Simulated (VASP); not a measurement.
# CaF2 in VASP: a series of runs

Runs on CaF2. Level: PBE+D3(BJ). Tasks: single point.

Program: VASP 6.6.1. These are calculated values, not measurements. Logs are shortened: lines on timing, memory, paths and dates and some standing lists are left out, and cuts for length are marked.

**1. The cell of the first run**

The cell holds a slab with vacuum, 3 atoms: a = 3.448 Å, b = 3.448 Å, c = 32.000 Å, α = 90.00°, β = 90.00°, γ = 120.00°.

**2. Single point, PBE+D3(BJ) (biaxial strain -0.040, then relaxed in part)**

The input, INCAR:

```
PREC     = Accurate       # precision mode
ENCUT    = 520            # plane-wave cutoff, eV
EDIFF    = 1E-6           # SCF threshold, eV
ISMEAR   = 0              # smearing method
SIGMA    = 0.02           # smearing width, eV
LREAL    = False          # projectors in reciprocal space
LASPH    = True           # aspherical terms in the spheres
NELM     = 120            # most SCF steps
ALGO     = Normal         # electronic algorithm
ISIF     = 2              # what is computed and relaxed
LWAVE    = False          # write WAVECAR
LCHARG   = False          # write CHGCAR
LDIPOL   = True         
IDIPOL   = 3            
DIPOL    = 0.5 0.5 0.500
GGA      = PE             # functional
IVDW     = 12             # dispersion correction
NBANDS   = 19             # bands
GGA_COMPAT= False        
NELMDL   = -8
```

The input, KPOINTS:

```
regular mesh
0
Gamma
  6 6 1
```

The input, POSCAR:

```
CaF2
1.0
    3.4484573190      0.0000000000      0.0000000000
   -1.7242286595      2.9864516421      0.0000000000
    0.0000000000      0.0000000000     32.0000000000
Ca F
1 2
Direct
    0.0000000000      0.0000000000      0.5000000000
    0.3333333333      0.6666666667      0.5323533738
    0.6666666667      0.3333333333      0.4676466262
```

Potentials or basis: VASP PAW PBE potentials, release 64 (Ca_sv, F).

Run with:

```bash
$ cat potpaw_PBE.64/Ca_sv/POTCAR potpaw_PBE.64/F/POTCAR > POTCAR
$ mpirun -np 1 vasp_std > vasp.out
```

OUTCAR:

```text
PREC = Accurate
   ENCUT = 520
   EDIFF = 1E-6
   ISMEAR = 0
   LREAL = False
   LASPH = True
   NELM = 120
   ISIF = 2
   GGA = PE
   IVDW = 12
   NELMDL = -8
 IVDW          = 12

 ion  position               nearest neighbor table
   1  0.000  0.000  0.500-   2 2.24   3 2.24   2 2.24   3 2.24   3 2.24   2 2.24
   2  0.333  0.667  0.532-   1 2.24   1 2.24   1 2.24
   3  0.667  0.333  0.468-   1 2.24   1 2.24   1 2.24

  LATTYP: Found a hexagonal cell.
 ALAT       =     3.4484573190
 C/A-ratio  =     9.2795116888

  Lattice vectors:

 A1 = (   3.4484573190,   0.0000000000,   0.0000000000)
 A2 = (  -1.7242286595,   2.9864516421,   0.0000000000)
 A3 = (   0.0000000000,   0.0000000000,  32.0000000000)

Analysis of symmetry for initial positions (statically):
=====================================================================
 Subroutine PRICEL returns:
 Original cell was already a primitive cell.

 Routine SETGRP: Setting up the symmetry group for a
 hexagonal supercell.

 Subroutine GETGRP returns: Found 12 space group operations
 (whereof 12 operations were pure point group operations)
 out of a pool of 24 trial point group operations.

The static configuration has the point symmetry D_3d.

Analysis of symmetry for dynamics (positions and initial velocities):
=====================================================================
 Subroutine PRICEL returns:
 Original cell was already a primitive cell.

 Routine SETGRP: Setting up the symmetry group for a
 hexagonal supercell.

 Subroutine GETGRP returns: Found 12 space group operations
 (whereof 12 operations were pure point group operations)
 out of a pool of 24 trial point group operations.

The dynamic configuration has the point symmetry D_3d.

 Subroutine INISYM returns: Found 12 space group operations
 (whereof 12 operations are pure point group operations),
 and found     1 'primitive' translations

----------------------------------------------------------------------------------------

                                     Primitive cell

  volume of cell :     329.5568

  direct lattice vectors                    reciprocal lattice vectors
     3.448457319  0.000000000  0.000000000     0.289984740  0.167422768  0.000000000
    -1.724228660  2.986451642  0.000000000     0.000000000  0.334845536  0.000000000
     0.000000000  0.000000000 32.000000000     0.000000000  0.000000000  0.031250000

  length of vectors
     3.448457319  3.448457319 32.000000000     0.334845536  0.334845536  0.031250000

  position of ions in fractional coordinates (direct lattice)
     0.000000000  0.000000000  0.500000000
     0.333333333  0.666666667  0.532353374
     0.666666667  0.333333333  0.467646626

  ion indices of the primitive-cell ions
   primitive index   ion index
                 1           1
                 2           2
                 3           3

----------------------------------------------------------------------------------------

 KPOINTS: regular mesh

Automatic generation of k-mesh.
 Grid dimensions read from file:
 generate k-points for:    6    6    1

 Generating k-lattice:

  Cartesian coordinates                     Fractional coordinates (reciprocal lattice)
     0.048330790  0.027903795  0.000000000     0.166666667  0.000000000  0.000000000
     0.000000000  0.055807589  0.000000000     0.000000000  0.166666667  0.000000000
     0.000000000  0.000000000  0.031250000     0.000000000  0.000000000  1.000000000

  Length of vectors
     0.055807589  0.055807589  0.031250000

  Shift w.r.t. Gamma in fractional coordinates (k-lattice)
     0.000000000  0.000000000  0.000000000

 Subroutine IBZKPT returns following result:
 ===========================================

 Found      7 irreducible k-points:

 Following reciprocal coordinates:
            Coordinates               Weight
  0.000000  0.000000  0.000000      1.000000
  0.166667 -0.000000  0.000000      6.000000
  0.333333  0.000000  0.000000      6.000000
  0.500000  0.000000  0.000000      3.000000
  0.166667  0.166667  0.000000      6.000000
  0.333333  0.166667  0.000000     12.000000
  0.333333  0.333333  0.000000      2.000000
   k-points           NKPTS =      7   k-points in BZ     NKDIM =      7   number of bands    NBANDS=     19
   number of dos      NEDOS =    301   number of ions     NIONS =      3
   total plane-waves  NPLWV = 188160
   dimension x,y,z NGX =    28 NGY =   28 NGZ =  240
   dimension x,y,z NGXF=    56 NGYF=   56 NGZF=  480
   ions per type =               1   2
   NGX,Y,Z   is equivalent  to a cutoff of  13.50, 13.50, 12.47 a.u.
   NGXF,Y,Z  is equivalent  to a cutoff of  27.00, 27.00, 24.94 a.u.
 SYSTEM =  unknown system
   PREC   = accura    normal or accurate (medium, high low for compatibility)
   ISTART =      0    job   : 0-new  1-cont  2-samecut
   ICHARG =      2    charge: 1-file 2-atom 10-const
   ISPIN  =      1    spin polarized calculation?
   LNONCOLLINEAR =      F non collinear calculations
   LSORBIT =      F    spin-orbit coupling
   LASPH  =      T    aspherical Exc in radial PAW
   ENCUT  =  520.0 eV  38.22 Ry    6.18 a.u.   6.41  6.41 59.50*2*pi/ulx,y,z
   NELM   =    120;   NELMIN=  2; NELMDL= -8     # of ELM steps
   EDIFF  = 0.1E-05   stopping-criterion for ELM
   LREAL  =      F    real-space projection
   EDIFFG = 0.1E-04   stopping-criterion for IOM
   NSW    =      0    number of steps for IOM
   IBRION =     -1    ionic relax: 0-MD 1-quasi-New 2-CG
   NFREE  =      0    steps in history (QN), initial steepest desc. (CG)
   ISIF   =      2    stress and relaxation
   ISYM   =      2    0-nonsym 1-usesym 2-fastsym
   POTIM  = 0.5000    time-step for ionic-motion
   TEBEG  =    0.0;   TEEND  =   0.0 temperature during run
   PSTRESS=    0.0 pullay stress
   NELECT =      24.0000    total number of electrons
   NUPDOWN=      -1.0000    fix difference up-down
   EMIN   =  10.00;   EMAX   =-10.00  energy-range for DOS
   EFERMI =   0.00;   METHOD = LEGACY
   ISMEAR =     0;   SIGMA  =   0.02  broadening in eV -4-tet -1-fermi 0-gaus
   EFERMI_NEDOS =   21; number of points for ismear=-14 and -15
   IALGO  =     38    algorithm
   IMIX   =      4    mixing-type and parameters
     AMIX     =   0.40;   BMIX     =  1.00
     AMIX_MAG =   1.60;   BMIX_MAG =  1.00
[... 29 lines left out ...]

 E-fermi :  -8.0924     XC(G=0):  -1.5329

 val. band max:       -8.3349939648   @ k =   0.1667   0.1667   0.0000
 cond. band min:      -0.7226243954   @ k =   0.0000   0.0000   0.0000
 fundamental gap:      7.6123695694
 Fermi energy:        -8.0923608095

 k-point     1 :       0.0000    0.0000    0.0000
  band No.  band energies     occupation
      1     -43.8968      2.00000
      2     -27.8438      2.00000
      3     -27.5872      2.00000
      4     -24.7583      2.00000
      5     -24.7583      2.00000
      6     -24.3062      2.00000
      7      -9.6124      2.00000
      8      -9.5532      2.00000
      9      -9.5532      2.00000
     10      -8.5214      2.00000
     11      -8.4701      2.00000
     12      -8.4701      2.00000
     13      -0.7226      0.00000
     14       0.3012      0.00000
     15       0.9490      0.00000
     16       1.1548      0.00000
     17       1.3113      0.00000
     18       1.3735      0.00000
     19       1.3735      0.00000

 k-point     2 :       0.1667   -0.0000    0.0000
  band No.  band energies     occupation
      1     -43.8776      2.00000
      2     -27.8091      2.00000
      3     -27.7382      2.00000
      4     -24.7902      2.00000
      5     -24.6170      2.00000
      6     -24.4063      2.00000
      7      -9.5757      2.00000
      8      -9.5109      2.00000
      9      -9.4507      2.00000
     10      -8.7189      2.00000
     11      -8.5519      2.00000
     12      -8.3999      2.00000
     13      -0.1358      0.00000
     14       0.5875      0.00000
     15       1.0892      0.00000
     16       1.4180      0.00000
     17       1.6150      0.00000
     18       1.6362      0.00000
     19       1.7269      0.00000

 k-point     3 :       0.3333    0.0000    0.0000
  band No.  band energies     occupation
      1     -43.8387      2.00000
      2     -28.1257      2.00000
      3     -27.5797      2.00000
      4     -24.8532      2.00000
      5     -24.7903      2.00000
      6     -24.2211      2.00000
      7      -9.7342      2.00000
      8      -9.3366      2.00000
      9      -9.2463      2.00000
     10      -8.8161      2.00000
     11      -8.7105      2.00000
     12      -8.3718      2.00000
     13       0.4922      0.00000
     14       1.0166      0.00000
     15       1.6803      0.00000
     16       2.2174      0.00000
     17       2.2867      0.00000
     18       2.8221      0.00000
     19       2.9572      0.00000

 k-point     4 :       0.5000    0.0000    0.0000
  band No.  band energies     occupation
      1     -43.8192      2.00000
      2     -28.2747      2.00000
      3     -27.4782      2.00000
      4     -24.9461      2.00000
      5     -24.8842      2.00000
      6     -24.0896      2.00000
      7      -9.9317      2.00000
      8      -9.1429      2.00000
      9      -9.1323      2.00000
     10      -8.7892      2.00000
     11      -8.6894      2.00000
     12      -8.5205      2.00000
     13       0.3526      0.00000
     14       1.3387      0.00000
     15       2.5467      0.00000
     16       2.5846      0.00000
     17       3.5918      0.00000
     18       3.7580      0.00000
     19       4.0887      0.00000

 k-point     5 :       0.1667    0.1667    0.0000
  band No.  band energies     occupation
      1     -43.8485      2.00000
      2     -27.9892      2.00000
      3     -27.6984      2.00000
      4     -24.8826      2.00000
      5     -24.5400      2.00000
      6     -24.4085      2.00000
      7      -9.5297      2.00000
      8      -9.4763      2.00000
      9      -9.3242      2.00000
     10      -8.8271      2.00000
     11      -8.7272      2.00000
     12      -8.3350      2.00000
     13       0.7040      0.00000
     14       0.7091      0.00000
     15       1.5384      0.00000
     16       1.5431      0.00000
     17       2.2443      0.00000
     18       2.3767      0.00000
     19       2.5230      0.00000

 k-point     6 :       0.3333    0.1667    0.0000
  band No.  band energies     occupation
      1     -43.8192      2.00000
      2     -28.1559      2.00000
      3     -27.6544      2.00000
      4     -24.9346      2.00000
      5     -24.6942      2.00000
      6     -24.2363      2.00000
      7      -9.7216      2.00000
      8      -9.3303      2.00000
      9      -9.1085      2.00000
     10      -8.8524      2.00000
     11      -8.7286      2.00000
     12      -8.4663      2.00000
     13       0.6446      0.00000
     14       1.2377      0.00000
     15       1.8676      0.00000
     16       2.6179      0.00000
     17       3.1322      0.00000
     18       3.7389      0.00000
     19       3.9575      0.00000

 k-point     7 :       0.3333    0.3333    0.0000
  band No.  band energies     occupation
      1     -43.8094      2.00000
      2     -27.9482      2.00000
      3     -27.9482      2.00000
      4     -24.9102      2.00000
      5     -24.4618      2.00000
      6     -24.4618      2.00000
      7      -9.4523      2.00000
      8      -9.3592      2.00000
      9      -9.3592      2.00000
     10      -8.6977      2.00000
     11      -8.6977      2.00000
     12      -8.6340      2.00000
     13       1.2086      0.00000
     14       1.2400      0.00000
     15       1.2400      0.00000
     16       3.0976      0.00000
     17       3.0976      0.00000
     18       5.1104      0.00000
     19       5.5483      0.00000

------------------------ aborting loop because EDIFF is reached ----------------------------------------

 vacuum level on the upper side and lower side of the slab       (xc-potential included)        -0.007        -0.007

 Edisp (eV)   -0.23602

 E8    (eV) :    -0.1026

  FORCE on cell =-STRESS in cart. coord.  units (eV):
  Direction    XX          YY          ZZ          XY          YZ          ZX
  --------------------------------------------------------------------------------------
  -------------------------------------------------------------------------------------
  Total       1.97367     1.97367     0.01619    -0.00000    -0.00000    -0.00000
  in kB       9.59520     9.59520     0.07870    -0.00000    -0.00000    -0.00000
  external pressure =        6.42 kB  Pullay stress =        0.00 kB

 VOLUME and BASIS-vectors are now :
 -----------------------------------------------------------------------------
  energy-cutoff  :      520.00
  volume of cell :      329.56
      direct lattice vectors                 reciprocal lattice vectors
     3.448457319  0.000000000  0.000000000     0.289984740  0.167422768  0.000000000
    -1.724228660  2.986451642  0.000000000     0.000000000  0.334845536  0.000000000
     0.000000000  0.000000000 32.000000000     0.000000000  0.000000000  0.031250000

 POSITION                                       TOTAL-FORCE (eV/Angst)
 -----------------------------------------------------------------------------------
      0.00000      0.00000     16.00000         0.000000      0.000000     -0.000000
     -0.00000      1.99097     17.03531         0.000000     -0.000000      0.051815
      1.72423      0.99548     14.96469        -0.000000      0.000000     -0.051815
 -----------------------------------------------------------------------------------
    total drift:                                0.000000     -0.000000      0.000000

  FREE ENERGIE OF THE ION-ELECTRON SYSTEM (eV)
  ---------------------------------------------------
  free  energy   TOTEN  =       -17.0529519730 eV

  energy  without entropy=      -17.0529519730  energy(sigma->0) =      -17.05295197

 vacuum level on the upper side and lower side of the slab         0.965         0.965
```

It took 2.4 min on 1 thread of Intel Xeon 8481C, shared host; peak memory 0.45 GiB.

What came out:

- Free energy: -17.0530 eV
- Largest force: 0.052 eV/Å
- Band gap on the k mesh: 7.61 eV (least direct gap 7.75 eV)
- Dispersion energy per atom: -0.079 eV

Forces in eV/Å, atoms in the order of the input:
```
Ca   0.000  0.000  0.000
F    0.000  0.000  0.052
F    0.000  0.000 -0.052
```

Levels at points of the mesh, in eV from the valence-band top:
| k point | band 8 | band 9 | band 10 | band 11 | band 12 | band 13 | band 14 | band 15 | band 16 | band 17 |
| --- | --- | --- | --- | --- | --- | --- | --- | --- | --- | --- |
| (0.00, 0.00, 0.00) | -1.22 | -1.22 | -0.19 | -0.14 | -0.14 | 7.61 | 8.64 | 9.28 | 9.49 | 9.65 |
| (0.50, 0.00, 0.00) | -0.81 | -0.80 | -0.45 | -0.35 | -0.19 | 8.69 | 9.67 | 10.88 | 10.92 | 11.93 |

Caveat: the cell differs from its parent crystal (biaxial strain -0.040, then relaxed in part).

**3. Single point, PBE+D3(BJ) (biaxial strain +0.040, then relaxed in part)**

The input, INCAR:

```
SYSTEM = CaF2
PREC     = Accurate       ! precision mode
ENCUT    = 520            ! plane-wave cutoff, eV
EDIFF    = 1E-6           ! SCF threshold, eV
ISMEAR   = 0              ! smearing method
SIGMA    = 0.02           ! smearing width, eV
LREAL    = .FALSE.        ! projectors in reciprocal space
LASPH    = .TRUE.         ! aspherical terms in the spheres
NELM     = 120            ! most SCF steps
ALGO     = Normal         ! electronic algorithm
ISIF     = 2              ! what is computed and relaxed
LWAVE    = .FALSE.        ! write WAVECAR
LCHARG   = .TRUE.         ! write CHGCAR
LDIPOL   = .TRUE.       
IDIPOL   = 3            
DIPOL    = 0.5 0.5 0.500
GGA      = PE             ! functional
IVDW     = 12             ! dispersion correction
LELF     = .TRUE.         ! ELF
LVHAR    = .TRUE.       
LVACPOTAV= .TRUE.       
NBANDS   = 19             ! bands
GGA_COMPAT= .FALSE.      
NELMDL   = -8
```

The input, KPOINTS:

```
Automatic mesh
0
G
  6 6 1
  0 0 0
```

The input, POSCAR:

```
CaF2
1.0
    3.7358287622      0.0000000000      0.0000000000
   -1.8679143811      3.2353226123      0.0000000000
    0.0000000000      0.0000000000     32.0000000000
Ca F
1 2
Direct
    0.0000000000      0.0000000000      0.5000000000
    0.3333333333      0.6666666667      0.5278934473
    0.6666666667      0.3333333333      0.4721065527
```

Potentials or basis: VASP PAW PBE potentials, release 64 (Ca_sv, F).

Run with:

```bash
$ cat potpaw_PBE.64/Ca_sv/POTCAR potpaw_PBE.64/F/POTCAR > POTCAR
$ mpirun -np 1 vasp_std > vasp.out
```

It took 1.8 min on 1 thread of Intel Xeon 8481C, shared host; peak memory 0.46 GiB.

Results (log left out):

```
Free energy                            : -17.0876 eV
Largest force                          : 0.036 eV/Å
Band gap on the k mesh                 : 6.66 eV (least direct gap 6.83 eV)
Dispersion energy per atom             : -0.068 eV
Ionisation potential of the upper face : 8.40 eV
```

Forces in eV/Å, atoms in the order of the input:
```
Ca   0.000  0.000  0.000
F    0.000  0.000  0.036
F    0.000  0.000 -0.036
```

Levels at points of the mesh, in eV from the valence-band top:
```tsv
k point	band 8	band 9	band 10	band 11	band 12	band 13	band 14	band 15	band 16	band 17
(0.00, 0.00, 0.00)	-1.34	-1.01	-0.19	-0.17	-0.17	6.66	7.73	8.38	8.57	8.76
(0.50, 0.00, 0.00)	-0.90	-0.72	-0.66	-0.17	-0.07	8.40	8.51	9.70	9.83	10.61
```

Caveat: the cell differs from its parent crystal (biaxial strain +0.040, then relaxed in part).

**4. Single point, PBE+D3(BJ) (biaxial strain +0.070, then relaxed in part)**

The input, INCAR:

```
SYSTEM = CaF2
PREC = Accurate ; ENCUT = 520
EDIFF = 1E-6 ; ISMEAR = 0
SIGMA = 0.02 ; LREAL = .FALSE.
LASPH = .TRUE. ; NELM = 120
ALGO = Normal ; ISIF = 2
LWAVE = .FALSE. ; LCHARG = .FALSE.
LDIPOL = .TRUE. ; IDIPOL = 3
DIPOL = 0.5 0.5 0.500 ; GGA = PE
IVDW = 12 ; NBANDS = 19
GGA_COMPAT = .FALSE. ; NELMDL = -8
```

KPOINTS is that of step 3.

The input, POSCAR:

```
CaF2
1.0
    3.8435930534      0.0000000000      0.0000000000
   -1.9217965267      3.3286492261      0.0000000000
    0.0000000000      0.0000000000     32.0000000000
Ca F
1 2
Direct
    0.0000000000      0.0000000000      0.5000000000
    0.3333333333      0.6666666667      0.5264090122
    0.6666666667      0.3333333333      0.4735909878
```

Run with:

```bash
$ cat potpaw_PBE.64/Ca_sv/POTCAR potpaw_PBE.64/F/POTCAR > POTCAR
$ mpirun -np 1 vasp_std > vasp.out
```

Run time: 83 s. Hardware: 1 thread of Intel Xeon 8481C, shared host; peak memory 0.51 GiB.

It converged, with:

| Quantity | Value |
| --- | --- |
| Free energy | -16.9712 eV |
| Largest force | 0.017 eV/Å |
| Band gap on the k mesh | 6.35 eV (least direct gap 6.50 eV) |
| Dispersion energy per atom | -0.064 eV |

Forces in eV/Å, atoms in the order of the input:
```
Ca   0.000  0.000  0.000
F    0.000  0.000  0.017
F    0.000  0.000 -0.017
```

Levels at points of the mesh, in eV from the valence-band top:
```tsv
k point	band 8	band 9	band 10	band 11	band 12	band 13	band 14	band 15	band 16	band 17
(0.00, 0.00, 0.00)	-1.33	-0.89	-0.19	-0.15	-0.15	6.35	7.45	8.09	8.28	8.46
(0.50, 0.00, 0.00)	-0.89	-0.79	-0.57	-0.12	-0.01	8.02	8.27	9.26	9.43	10.17
```

Caveat: the cell differs from its parent crystal (biaxial strain +0.070, then relaxed in part).

**5. Summary**

```tsv
cell	gap on the mesh (eV)	largest force (eV/Å)
a = 3.448, b = 3.448, c = 32.000 Å, angles 90.0, 90.0, 120.0°, 3 atoms, biaxial strain -0.040, then relaxed in part	7.61	0.05
a = 3.736, b = 3.736, c = 32.000 Å, angles 90.0, 90.0, 120.0°, 3 atoms, biaxial strain +0.040, then relaxed in part	6.66	0.04
a = 3.844, b = 3.844, c = 32.000 Å, angles 90.0, 90.0, 120.0°, 3 atoms, biaxial strain +0.070, then relaxed in part	6.35	0.02
```

Alike in all rows: task single point; level PBE+D3(BJ); potentials or basis VASP PAW PBE potentials, release 64 (Ca_sv, F); no spin polarisation; k mesh 6 × 6 × 1; cutoff (eV) 520; smearing gaussian 0.02 eV.

Absolute energies hang on the potentials; compare differences alone.
